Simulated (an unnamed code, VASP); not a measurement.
Si2W3: VASP beside the unnamed code

```
Si W
1.0
     6.63003    0.00000    0.00000
     0.00000    6.63003    0.00000
     0.00000    0.00000    3.31232
Si W
4 6
Direct
  0.13423 0.63423 0.00000
  0.86577 0.36577 0.00000
  0.63423 0.86577 0.00000
  0.36577 0.13423 0.00000
  0.50000 0.50000 0.00000
  0.00000 0.00000 0.00000
  0.65951 0.15951 0.50000
  0.34049 0.84049 0.50000
  0.15951 0.34049 0.50000
  0.84049 0.65951 0.50000
```

Alike in both runs: functional PBE; k mesh 6 × 6 × 10; occupations gaussian, width 0.1 eV; no spin polarisation.

The unnamed code relaxed the structure, and its values are those at the end. VASP's run is a single point on that final structure, the one shown.

|  | VASP | unnamed code |
| --- | --- | --- |
| version | VASP 6.6.1 | unnamed code |
| potentials or method | VASP PAW PBE potentials, release 64 (Si, W_sv) | scalar-relativistic, plane waves, PAW |
| plane-wave cutoff (eV) | 520 | 420 |
| valence electrons in the cell | 100 | 100 |

The unnamed code gave:

| Quantity | Value |
| --- | --- |
| gap on the k mesh at the Fermi level (eV) | none |
| pressure (GPa) | 0.0 |
| rms of the force components (eV/Å) | 0.001 |

Q: Estimate VASP's values.

A: gap on the k mesh at the Fermi level (eV): none; pressure (GPa): 0.2; rms of the force components (eV/Å): 0.005.

A gap of «none» marks a metal or a gap that the smearing closes. The functional is the same, so the differences come from potentials, cutoffs and numerics.

Neither program's run includes spin-orbit coupling.

Time and hardware:

- unnamed code: 135 s of wall time on 2 threads of an Intel Xeon at 2.7 GHz, started by `dft run input.yaml --threads 2 --pin off --max-ram 5120MiB --backend cpu --events-out ev --progress --plain --runs-dir out`.

Each run was timed once on a host shared with other jobs, which can slow it. The unnamed code's time covers its whole relaxation, of 5 steps. The unnamed code was a development build.
